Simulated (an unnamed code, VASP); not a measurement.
## One calculation of SiO2, two programs

Contents of INCAR:

```
SYSTEM = SiO2
PREC = Accurate ; ENCUT = 600
EDIFF = 1E-6 ; ISMEAR = 0
SIGMA = 0.05 ; LREAL = .False.
LASPH = .True. ; NELM = 120
ALGO = Normal ; ISIF = 2
LWAVE = .False. ; LCHARG = .False.
GGA = PS ; NBANDS = 34
GGA_COMPAT = .False.
```

KPOINTS

```
regular mesh
0
Gamma
  6 6 4
  0 0 0
```

File POSCAR:

```
SiO2
1.0
    5.0797170108      0.0000000000      0.0000000000
   -2.5398585054      4.3991639754      0.0000000000
    0.0000000000      0.0000000000      5.5590141059
Si O
3 6
Direct
    0.4866395449      0.0000000000      0.0000000000
    0.5133604551      0.5133604551      0.3333333333
    0.0000000000      0.4866395449      0.6666666667
    0.4154623971      0.2363429329      0.1432802386
    0.2363429329      0.4154623971      0.5233864280
    0.7636570671      0.1791194641      0.8099469053
    0.5845376029      0.8208805359      0.1900530947
    0.8208805359      0.5845376029      0.4766135720
    0.1791194641      0.7636570671      0.8567197614
```

Input for the unnamed code:

```yaml
crystal:
  lattice:
    - [5.0797170108, 0.0, 0.0]
    - [-2.5398585054, 4.3991639754, 0.0]
    - [0.0, 0.0, 5.5590141059]
  atoms:
    - { symbol: Si, position: [0.4866395449, 0.0, 0.0] }
    - { symbol: Si, position: [0.5133604551, 0.5133604551, 0.3333333333] }
    - { symbol: Si, position: [0.0, 0.4866395449, 0.6666666667] }
    - { symbol: O, position: [0.4154623971, 0.2363429329, 0.1432802386] }
    - { symbol: O, position: [0.2363429329, 0.4154623971, 0.523386428] }
    - { symbol: O, position: [0.7636570671, 0.1791194641, 0.8099469053] }
    - { symbol: O, position: [0.5845376029, 0.8208805359, 0.1900530947] }
    - { symbol: O, position: [0.8208805359, 0.5845376029, 0.476613572] }
    - { symbol: O, position: [0.1791194641, 0.7636570671, 0.8567197614] }
basis:
  ecutwfc: 420
kpoints:
  mp_grid: { grid: [6, 6, 4] }
hamiltonian:
  xc: pbesol
scf:
  occupations: { method: gaussian, width: 0.05 }
output:
  forces: true
  stress: true
  eigenvalues: true
```

Change from the starting cell: mode 1 (-64.3 1/cm) frozen in, largest displacement +0.195 Å.

Alike in both runs: task single point; functional PBEsol; k mesh 6 × 6 × 4; occupations gaussian, width 0.05 eV; no spin polarisation.

|  | VASP | unnamed code |
| --- | --- | --- |
| version | VASP 6.6.1 | unnamed code |
| potentials or method | VASP PAW PBE potentials, release 64 (Si, O), cutoff 600 eV | scalar-relativistic, plane waves, PAW |
| valence electrons in the cell | 48 | 48 |

The unnamed code gave:

* gap on the k mesh at the Fermi level (eV): 5.50
* least direct gap on the mesh (eV): 5.80
* pressure (GPa): -2.9
* rms of the force components (eV/Å): 0.051

**Question.** What did VASP give for the same quantities?

**Answer.** gap on the k mesh at the Fermi level (eV): 5.50; least direct gap on the mesh (eV): 5.80; pressure (GPa): -2.6; rms of the force components (eV/Å): 0.050.

VASP's potentials were made for PBE, not for PBEsol. Atom by atom the forces differ by 0.004 eV/Å (rms over components).

Time and hardware:

- unnamed code: 4.8 s of wall time on 2 threads of an Arm Neoverse V1, started by `dft run input.yaml --threads 2 --pin off --max-ram 5120MiB --backend cpu --events-out ev --progress --plain --runs-dir out`.

Each run was timed once on a host shared with other jobs, which can slow it. A run may also have computed things that aren't shown. The unnamed code was a development build. These times show the scale of the cost.
